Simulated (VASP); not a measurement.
# V2Se (I4/mmm) in VASP: notebook, part 2 of 2

VASP 6.6.1. The steps go on from the part before.

### Step 4. Single point, PBE

This run uses another cell than the first one, of 14.22 Å³/atom.

The input, INCAR:

```
PREC = Accurate ; ENCUT = 520
EDIFF = 1E-6 ; ISMEAR = 0
SIGMA = 0.1 ; LREAL = F
LASPH = T ; NELM = 80
ALGO = Normal ; ISIF = 2
LWAVE = F ; LCHARG = T
GGA = PE ; LELF = T
LVHAR = T ; NBANDS = 23
```

The input, KPOINTS:

```
Automatic mesh
0
Gamma
  20 20 20
```

The input, POSCAR:

```
V2Se
1.0
   -1.6189420947      1.6189420947      4.0702318075
    1.6189420947     -1.6189420947      4.0702318075
    1.6189420947      1.6189420947     -4.0702318075
V Se
2 1
Direct
    0.6760597640      0.6760597640      0.0000000000
    0.3239402360      0.3239402360      0.0000000000
    0.0000000000      0.0000000000      0.0000000000
```

Potentials or basis: VASP PAW PBE potentials, release 64 (V_sv, Se).

Started as:

```sh
$ cat potpaw_PBE.64/V_sv/POTCAR potpaw_PBE.64/Se/POTCAR > POTCAR
$ mpirun -np 1 vasp_std > vasp.out
```

OUTCAR:

```text
PREC = Accurate
   ENCUT = 520
   EDIFF = 1E-6
   ISMEAR = 0
   LREAL = F
   LASPH = T
   NELM = 80
   ISIF = 2
   GGA = PE

 ion  position               nearest neighbor table
   1  0.676  0.676  0.000-   2 2.59   2 2.59   2 2.59   2 2.59   3 2.64   3 2.70   3 2.70   3 2.70
                             3 2.70   2 2.87
   2  0.324  0.324  0.000-   1 2.59   1 2.59   1 2.59   1 2.59   3 2.64   3 2.70   3 2.70   3 2.70
                             3 2.70   1 2.87
   3  0.000  0.000  0.000-   1 2.64   2 2.64   2 2.70   1 2.70   1 2.70   1 2.70   2 2.70   2 2.70
                             1 2.70   2 2.70

  LATTYP: Found a body centered tetragonal cell.
 ALAT       =     3.2378841894
 C/A-ratio  =     2.5141305676

  Lattice vectors:

 A1 = (  -1.6189420947,   1.6189420947,   4.0702318075)
 A2 = (   1.6189420947,  -1.6189420947,   4.0702318075)
 A3 = (   1.6189420947,   1.6189420947,  -4.0702318075)

Analysis of symmetry for initial positions (statically):
=====================================================================
 Subroutine PRICEL returns:
 Original cell was already a primitive cell.

 Routine SETGRP: Setting up the symmetry group for a
 body centered tetragonal supercell.

 Subroutine GETGRP returns: Found 16 space group operations
 (whereof 16 operations were pure point group operations)
 out of a pool of 16 trial point group operations.

The static configuration has the point symmetry D_4h.

Analysis of symmetry for dynamics (positions and initial velocities):
=====================================================================
 Subroutine PRICEL returns:
 Original cell was already a primitive cell.

 Routine SETGRP: Setting up the symmetry group for a
 body centered tetragonal supercell.

 Subroutine GETGRP returns: Found 16 space group operations
 (whereof 16 operations were pure point group operations)
 out of a pool of 16 trial point group operations.

The dynamic configuration has the point symmetry D_4h.

 Subroutine INISYM returns: Found 16 space group operations
 (whereof 16 operations are pure point group operations),
 and found     1 'primitive' translations

----------------------------------------------------------------------------------------

                                     Primitive cell

  volume of cell :      42.6719

  direct lattice vectors                    reciprocal lattice vectors
    -1.618942095  1.618942095  4.070231807     0.000000000  0.308843659  0.122843126
     1.618942095 -1.618942095  4.070231807     0.308843659  0.000000000  0.122843126
     1.618942095  1.618942095 -4.070231807     0.308843659  0.308843659  0.000000000

  length of vectors
     4.669982225  4.669982225  4.669982225     0.332377555  0.332377555  0.436770891

  position of ions in fractional coordinates (direct lattice)
     0.676059764  0.676059764  0.000000000
     0.323940236  0.323940236  0.000000000
     0.000000000  0.000000000  0.000000000

  ion indices of the primitive-cell ions
   primitive index   ion index
                 1           1
                 2           2
                 3           3

----------------------------------------------------------------------------------------

 KPOINTS: Automatic mesh

Automatic generation of k-mesh.
 Grid dimensions read from file:
 generate k-points for:   20   20   20

 Generating k-lattice:

  Cartesian coordinates                     Fractional coordinates (reciprocal lattice)
     0.000000000  0.015442183  0.006142156     0.050000000 -0.000000000  0.000000000
     0.015442183  0.000000000  0.006142156    -0.000000000  0.050000000  0.000000000
     0.015442183  0.015442183  0.000000000     0.000000000  0.000000000  0.050000000

  Length of vectors
     0.016618878  0.016618878  0.021838545

  Shift w.r.t. Gamma in fractional coordinates (k-lattice)
     0.000000000  0.000000000  0.000000000

 Subroutine IBZKPT returns following result:
 ===========================================

 Found    641 irreducible k-points:

 Following reciprocal coordinates:
            Coordinates               Weight
  0.000000  0.000000  0.000000      1.000000
  0.050000 -0.000000  0.000000      8.000000
  0.100000 -0.000000  0.000000      8.000000
  0.150000  0.000000  0.000000      8.000000
  0.200000 -0.000000  0.000000      8.000000
  0.250000 -0.000000  0.000000      8.000000
[... 16 lines left out ...]
 -0.400000  0.050000  0.000000     16.000000
 -0.350000  0.050000  0.000000     16.000000
 [... further k-points ...]
   k-points           NKPTS =    641   k-points in BZ     NKDIM =    641   number of bands    NBANDS=     23
   number of dos      NEDOS =    301   number of ions     NIONS =      3
   total plane-waves  NPLWV =  46656
   dimension x,y,z NGX =    36 NGY =   36 NGZ =   36
   dimension x,y,z NGXF=    72 NGYF=   72 NGZF=   72
   ions per type =               2   1
   NGX,Y,Z   is equivalent  to a cutoff of  12.82, 12.82, 12.82 a.u.
   NGXF,Y,Z  is equivalent  to a cutoff of  25.63, 25.63, 25.63 a.u.
 SYSTEM =  unknown system
   PREC   = accura    normal or accurate (medium, high low for compatibility)
   ISTART =      0    job   : 0-new  1-cont  2-samecut
   ICHARG =      2    charge: 1-file 2-atom 10-const
   ISPIN  =      1    spin polarized calculation?
   LNONCOLLINEAR =      F non collinear calculations
   LSORBIT =      F    spin-orbit coupling
   LASPH  =      T    aspherical Exc in radial PAW
   ENCUT  =  520.0 eV  38.22 Ry    6.18 a.u.   8.68  8.68  8.68*2*pi/ulx,y,z
   NELM   =     80;   NELMIN=  2; NELMDL= -5     # of ELM steps
   EDIFF  = 0.1E-05   stopping-criterion for ELM
   LREAL  =      F    real-space projection
[... 7 lines left out ...]
   TEBEG  =    0.0;   TEEND  =   0.0 temperature during run
   PSTRESS=    0.0 pullay stress
   NELECT =      32.0000    total number of electrons
   NUPDOWN=      -1.0000    fix difference up-down
   EMIN   =  10.00;   EMAX   =-10.00  energy-range for DOS
   EFERMI =   0.00;   METHOD = LEGACY
   ISMEAR =     0;   SIGMA  =   0.10  broadening in eV -4-tet -1-fermi 0-gaus
   EFERMI_NEDOS =   21; number of points for ismear=-14 and -15
   IALGO  =     38    algorithm
   IMIX   =      4    mixing-type and parameters
     AMIX     =   0.40;   BMIX     =  1.00
     AMIX_MAG =   1.60;   BMIX_MAG =  1.00
  volume/ion in A,a.u.               =      14.22        95.99
  Fermi-wavevector in a.u.,A,eV,Ry     =   1.487342  2.810669 30.098629  2.212187
  Thomas-Fermi vector in A             =   2.600515
   LORBIT       =      0    0 simple, 1 ext, 2 COOP (PROOUT), +10 PAW based schemes
   GGA     = PE    functional components
   LHFCALC =     F    Hartree Fock is set to
   AEXX    =    0.0000 exact exchange contribution
   IVDW    =     0    specifies the selected vdW correction
   LEPSILON=     F    determine dielectric tensor
   LRPA    =     F    only Hartree local field effects (RPA)
 non-spin polarized calculation
 Gauss-broadening in eV      SIGMA  =   0.10
  energy-cutoff  :      520.00
  volume of cell :       42.67
 maximum number of plane-waves:      1168
   NGX = 17   NGY = 17   NGZ = 17

 number of electron      32.0000004 magnetization

 Free energy of the ion-electron system (eV)
  ---------------------------------------------------
  ext. energy  EPLUGINS =         0.00000000
  ---------------------------------------------------
  free energy    TOTEN  =       -21.82393744 eV

  energy without entropy =      -21.80644670  energy(sigma->0) =      -21.81519207

 E-fermi :  10.3107     XC(G=0): -12.4538

 val. band max:       10.3099799252   @ k =  -0.3000   0.3000   0.0500
 cond. band min:      10.3107311723   @ k =   0.4000   0.4000   0.0500
 fundamental gap:      0.0007512471
 Fermi energy:        10.3106602051

 k-point     1 :       0.0000    0.0000    0.0000
  band No.  band energies     occupation
      1     -54.0228      2.00000
      2     -53.8321      2.00000
      3     -27.9776      2.00000
      4     -27.9776      2.00000
      5     -27.9548      2.00000
      6     -27.6760      2.00000
[... 15 lines left out ...]
     22      13.4097      0.00000
     23      13.4097      0.00000
[... 575 lines left out ...]
      1     -53.9669      2.00000
      2     -53.8787      2.00000
      3     -28.0550      2.00000
      4     -28.0114      2.00000
      5     -27.8681      2.00000
      6     -27.6991      2.00000
[... 15 lines left out ...]
     22      12.5969      0.00000
     23      13.4235      0.00000

 [... further k-points ...]

------------------------ aborting loop because EDIFF is reached ----------------------------------------

  FORCE on cell =-STRESS in cart. coord.  units (eV):
  Direction    XX          YY          ZZ          XY          YZ          ZX
  --------------------------------------------------------------------------------------
  -------------------------------------------------------------------------------------
  Total        0.0604454      0.0604454      0.0542719      0.0000000      0.0000000      0.0000000
  in kB        2.2695098      2.2695098      2.0377157      0.0000000      0.0000000      0.0000000
  external PRESSURE =       2.1922451 kB  Pullay stress =       0.0000000 kB

 VOLUME and BASIS-vectors are now :
 -----------------------------------------------------------------------------
  energy-cutoff  :      520.00
  volume of cell :       42.67
      direct lattice vectors                 reciprocal lattice vectors
    -1.618942095  1.618942095  4.070231807     0.000000000  0.308843659  0.122843126
     1.618942095 -1.618942095  4.070231807     0.308843659  0.000000000  0.122843126
     1.618942095  1.618942095 -4.070231807     0.308843659  0.308843659  0.000000000

 POSITION                                       TOTAL-FORCE (eV/Angst)
 -----------------------------------------------------------------------------------
      0.00000      0.00000      5.50344         0.000000      0.000000     -0.010465
      0.00000      0.00000      2.63702         0.000000      0.000000      0.010465
      0.00000      0.00000      0.00000        -0.000000     -0.000000     -0.000000
 -----------------------------------------------------------------------------------
    total drift:                               -0.000000      0.000000      0.000000

  FREE ENERGIE OF THE ION-ELECTRON SYSTEM (eV)
  ---------------------------------------------------
  free  energy   TOTEN  =       -21.8239374357 eV

  energy  without entropy=      -21.8064467030  energy(sigma->0) =      -21.81519207
```

OSZICAR:

```text
N       E                     dE             d eps       ncg     rms          rms(c)
DAV:   1     0.385077120012E+03    0.38508E+03   -0.19104E+04 29830   0.153E+03
DAV:   2    -0.804645704139E+01   -0.39312E+03   -0.38095E+03 30165   0.486E+02
DAV:   3    -0.235546208775E+02   -0.15508E+02   -0.14853E+02 36917   0.104E+02
DAV:   4    -0.238002819734E+02   -0.24566E+00   -0.24519E+00 30566   0.129E+01
DAV:   5    -0.238034148754E+02   -0.31329E-02   -0.31316E-02 36192   0.151E+00    0.236E+01
DAV:   6    -0.220607796483E+02    0.17426E+01   -0.12005E+01 33463   0.320E+01    0.462E+00
DAV:   7    -0.218567282871E+02    0.20405E+00   -0.10726E+00 33041   0.984E+00    0.426E+00
DAV:   8    -0.218258442155E+02    0.30884E-01   -0.21570E-01 31571   0.359E+00    0.562E-01
DAV:   9    -0.218238669199E+02    0.19773E-02   -0.87920E-03 33045   0.941E-01    0.264E-01
DAV:  10    -0.218239364892E+02   -0.69569E-04   -0.69895E-04 31555   0.307E-01    0.485E-02
DAV:  11    -0.218239427057E+02   -0.62165E-05   -0.23197E-05 36420   0.515E-02    0.189E-02
DAV:  12    -0.218239376344E+02    0.50713E-05   -0.23887E-06 24670   0.176E-02    0.276E-03
DAV:  13    -0.218239374357E+02    0.19865E-06   -0.31252E-07 16507   0.852E-03
   1 F= -.21823937E+02 E0= -.21815192E+02  d E =-.174907E-01
```

stdout:

```text
POSCAR found type information on POSCAR V Se
 POSCAR found :  2 types and       3 ions
 scaLAPACK will be used
 LDA part: xc-table for (Slater+PW92), standard interpolation
 POSCAR, INCAR and KPOINTS ok, starting setup
 FFT: planning ... GRIDC
 FFT: planning ... GRID_SOFT
 FFT: planning ... GRID
 WAVECAR not read
 entering main loop
```

Wall time 4.6 min (1 thread of Intel Xeon 6975P-C (Granite Rapids), shared host); peak memory 0.65 GiB.

Results:

```yaml
Free_energy: -21.8239 eV
Pressure: 0.2 GPa
Largest_force: 0.010 eV/Å
Band_gap_on_the_k_mesh: zero (bands 16 and 17 overlap by 1.53 eV)
```

Forces in eV/Å, atoms in the order of the input:
```
V    0.000  0.000 -0.010
V    0.000  0.000  0.010
Se   0.000  0.000  0.000
```

Caveat: the run has no spin polarisation.

### Step 5. Single point, PBE

This run uses another cell than the first one, of 14.17 Å³/atom.

The input, INCAR:

```
ALGO = Normal
EDIFF = 1E-6
ENCUT = 520
GGA = PE
ISIF = 2
ISMEAR = 0
LASPH = True
LCHARG = False
LREAL = False
LWAVE = False
NBANDS = 23
NELM = 60
PREC = Accurate
SIGMA = 0.1
```

The input, KPOINTS:

```
k-points
0
Gamma
  6 6 6
```

The input, POSCAR:

```
V2Se
1.0
   -1.6219843609      1.6219843609      4.0390426670
    1.6219843609     -1.6219843609      4.0390426670
    1.6219843609      1.6219843609     -4.0390426670
V Se
2 1
Direct
    0.6728179745      0.6728179745      0.0000000000
    0.3271820255      0.3271820255      0.0000000000
    0.0000000000      0.0000000000      0.0000000000
```

Started as:

```sh
$ cat potpaw_PBE.64/V_sv/POTCAR potpaw_PBE.64/Se/POTCAR > POTCAR
$ mpirun -np 1 vasp_std > vasp.out
```

Run time: 89 s. Hardware: 1 thread of Oxide Virtual Turin-like, shared host; peak memory 0.18 GiB.

It converged, with:

```
Free energy            : -21.8221 eV
Pressure               : 0.1 GPa
Largest force          : 0.023 eV/Å
Band gap on the k mesh : zero (bands 16 and 17 overlap by 1.46 eV)
```

Forces on the atoms (eV/Å):
```
V    0.000  0.000  0.023
V    0.000  0.000 -0.023
Se   0.000  0.000  0.000
```

Levels at points of the mesh, in eV from the Fermi level:
```csv
k point,band 14,band 15,band 16,band 17,band 18,band 19
"(0.00, 0.00, 0.00)",-2.40,-0.65,-0.23,0.27,0.27,0.80
"(0.50, 0.00, 0.00)",-1.65,-1.47,0.53,0.98,1.04,1.18
"(0.50, 0.50, 0.00)",-1.40,-1.24,-0.02,0.13,1.18,1.46
"(0.50, 0.50, 0.50)",-2.35,-0.47,0.18,0.18,0.84,1.01
```

Caveat: the run has no spin polarisation. With open d or f shells a metallic result of PBE can be an artefact of self-interaction; +U or a hybrid may open a gap.

### Step 6. Single point, PBE, collinear spin, ferromagnetic start

The input, INCAR:

```
SYSTEM = V2Se
ALGO = Fast
EDIFF = 1E-6
ENCUT = 520
GGA = PE
ISIF = 2
ISMEAR = 0
ISPIN = 2
LASPH = .TRUE.
LCHARG = .FALSE.
LMAXMIX = 4
LORBIT = 11
LREAL = .FALSE.
LWAVE = .FALSE.
MAGMOM = 2 2 0
NBANDS = 27
NELM = 150
PREC = Accurate
SIGMA = 0.1
```

The input, KPOINTS:

```
k-points
0
G
  6 6 6
  0 0 0
```

The input, POSCAR:

```
V2Se
1.0
   -2.0276017911      2.0276017911      3.3254754311
    2.0276017911     -2.0276017911      3.3254754311
    2.0276017911      2.0276017911     -3.3254754311
V Se
2 1
Direct
    0.5930000000      0.5930000000      0.0000000000
    0.4070000000      0.4070000000      0.0000000000
    0.0000000000      0.0000000000      0.0000000000
```

Potentials or basis: VASP PAW PBE potentials, release 64 (V_sv, Se).

Started as:

```sh
$ cat potpaw_PBE.64/V_sv/POTCAR potpaw_PBE.64/Se/POTCAR > POTCAR
$ mpirun -np 1 vasp_std > vasp.out
```

Run time: 3.9 min. Hardware: 1 thread of Oxide Virtual Turin-like, shared host; peak memory 0.24 GiB.

The run converged. Its results:

```
Free energy                                           : 1.4004 eV
Pressure                                              : 165.7 GPa
Largest force                                         : 137.450 eV/Å
Band gap on the k mesh                                : zero (filled and empty bands overlap)
Net moment                                            : 0.00 μB per cell
Valence electrons inside the program's atomic spheres : V 14.09; Se 3.82
```

Forces on the atoms (eV/Å):
```
V      0.000    0.000  137.450
V      0.000    0.000 -137.450
Se     0.000    0.000    0.000
```

Stress tensor (GPa, compression positive):
```
 -0.83   0.00   0.00
  0.00  -0.83   0.00
  0.00   0.00 498.68
```

Levels at points of the mesh, in eV from the Fermi level:
Spin up:
```tsv
k point	band 13	band 14	band 15	band 16	band 17	band 18	band 19	band 20
(0.00, 0.00, 0.00)	-2.16	-2.08	-2.08	-1.95	-1.90	0.75	2.88	3.09
(0.50, 0.00, 0.00)	-3.50	-3.28	-1.25	1.18	1.26	1.76	3.59	4.30
(0.50, 0.50, 0.00)	-3.31	-2.60	-1.62	-1.06	-0.83	0.50	2.92	4.24
(0.50, 0.50, 0.50)	-2.92	-2.77	-2.77	-1.52	-0.77	3.36	3.72	4.01
```
Spin down:
```
           k point  band 12  band 13  band 14  band 15  band 16  band 17  band 18  band 19  band 20  band 21
(0.00, 0.00, 0.00)    -3.36    -2.16    -2.08    -2.08    -1.95    -1.90     0.75     2.88     3.09     3.09
(0.50, 0.00, 0.00)    -4.41    -3.50    -3.28    -1.25     1.18     1.26     1.76     3.59     4.30     4.71
(0.50, 0.50, 0.00)    -3.87    -3.31    -2.60    -1.62    -1.06    -0.83     0.50     2.92     4.24     4.80
(0.50, 0.50, 0.50)    -3.98    -2.92    -2.77    -2.77    -1.52    -0.77     3.36     3.72     4.01     4.65
```

Caveat: atoms lie so close that the PAW spheres overlap strongly, which falsifies energies and pressures; the stress differs along the axes, from -1 to 499 GPa; the moments typed at the start vanished in this run; forces of over 1 eV/Å act on the atoms, so gaps and moduli don't describe the material at rest. With open d or f shells a metallic result of PBE can be an artefact of self-interaction; +U or a hybrid may open a gap.

### Step 7. Single point, PBE

This run uses another cell than the first one, of 14.22 Å³/atom.

The input, INCAR:

```
PREC = Accurate ; ENCUT = 520
EDIFF = 1E-6 ; ISMEAR = 0
SIGMA = 0.1 ; LREAL = F
LASPH = T ; NELM = 80
ALGO = Fast ; ISIF = 2
LWAVE = F ; LCHARG = T
GGA = PE ; LELF = T
LVHAR = T ; NBANDS = 23
```

The input, KPOINTS:

```
Automatic mesh
0
Gamma
  20 20 20
```

The input, POSCAR:

```
V2Se
1.0
   -1.6189420947      1.6189420947      4.0702318075
    1.6189420947     -1.6189420947      4.0702318075
    1.6189420947      1.6189420947     -4.0702318075
V Se
2 1
Direct
    0.6760597640      0.6760597640      0.0000000000
    0.3239402360      0.3239402360      0.0000000000
    0.0000000000      0.0000000000      0.0000000000
```

Started as:

```sh
$ cat potpaw_PBE.64/V_sv/POTCAR potpaw_PBE.64/Se/POTCAR > POTCAR
$ mpirun -np 1 vasp_std > vasp.out
```

Wall time 32 min (1 thread of Oxide Virtual Turin-like, shared host); peak memory 0.64 GiB.

The run converged. Its results:

```yaml
Free_energy: -21.8239 eV
Pressure: 0.2 GPa
Largest_force: 0.010 eV/Å
Band_gap_on_the_k_mesh: zero (bands 16 and 17 overlap by 1.53 eV)
```

Forces on the atoms (eV/Å):
```
V    0.000  0.000 -0.010
V    0.000  0.000  0.010
Se   0.000  0.000  0.000
```

Levels at points of the mesh, in eV from the Fermi level:
```csv
k point,band 12,band 13,band 14,band 15,band 16,band 17,band 18,band 19,band 20,band 21
"(0.00, 0.00, 0.00)",-3.33,-2.73,-2.51,-0.69,-0.05,0.28,0.28,0.92,2.20,2.57
"(0.50, 0.00, 0.00)",-3.16,-3.11,-1.71,-1.47,0.65,0.99,1.06,1.22,1.30,1.38
"(0.50, 0.50, 0.00)",-5.71,-1.53,-1.31,-1.18,-0.20,0.05,1.07,1.50,1.56,2.14
"(0.50, 0.50, 0.50)",-2.60,-2.60,-2.33,-0.55,0.24,0.24,0.79,0.91,0.91,0.94
```

Caveat: the run has no spin polarisation. With open d or f shells a metallic result of PBE can be an artefact of self-interaction; +U or a hybrid may open a gap.

### Step 8. Overview

```tsv
task	spin	cell	k mesh	cutoff (eV)	gap on the mesh (eV)	pressure (GPa)	largest force (eV/Å)
relaxation of cell and atoms	off	relaxed from a = 4.391 Å, angles 125.0, 125.0, 81.5°, 3 atoms, atomic positions A	6 × 6 × 6	600	none	0.3	-
single point	collinear, ferromagnetic start	a = 4.391 Å, angles 125.0, 125.0, 81.5°, 3 atoms, atomic positions A	6 × 6 × 6	520	none	165.7	137.45
single point	off	a = 4.670 Å, angles 139.4, 139.4, 58.7°, 3 atoms, atomic positions B	20 × 20 × 20	520	none	0.2	0.01
single point	off	a = 4.645 Å, angles 139.1, 139.1, 59.2°, 3 atoms, atomic positions C	6 × 6 × 6	520	none	0.1	0.02
```

Alike in all rows: level PBE; potentials or basis VASP PAW PBE potentials, release 64 (V_sv, Se); smearing gaussian 0.1 eV.

Caveats: the volume moved by over 15 % at a fixed basis, so the end points are rough (at least some runs); atoms lie so close that the PAW spheres overlap strongly, which falsifies energies and pressures (at least some runs); the stress differs along the axes, from -1 to 499 GPa (at least some runs); the moments typed at the start vanished in this run (at least some runs); forces of over 1 eV/Å act on the atoms, so gaps and moduli don't describe the material at rest (at least some runs).

Total energies depend on the potentials used, so only differences within one code and one set of settings carry meaning.

The gap in the log of VASP goes by the Fermi energy; the results here count the filled bands.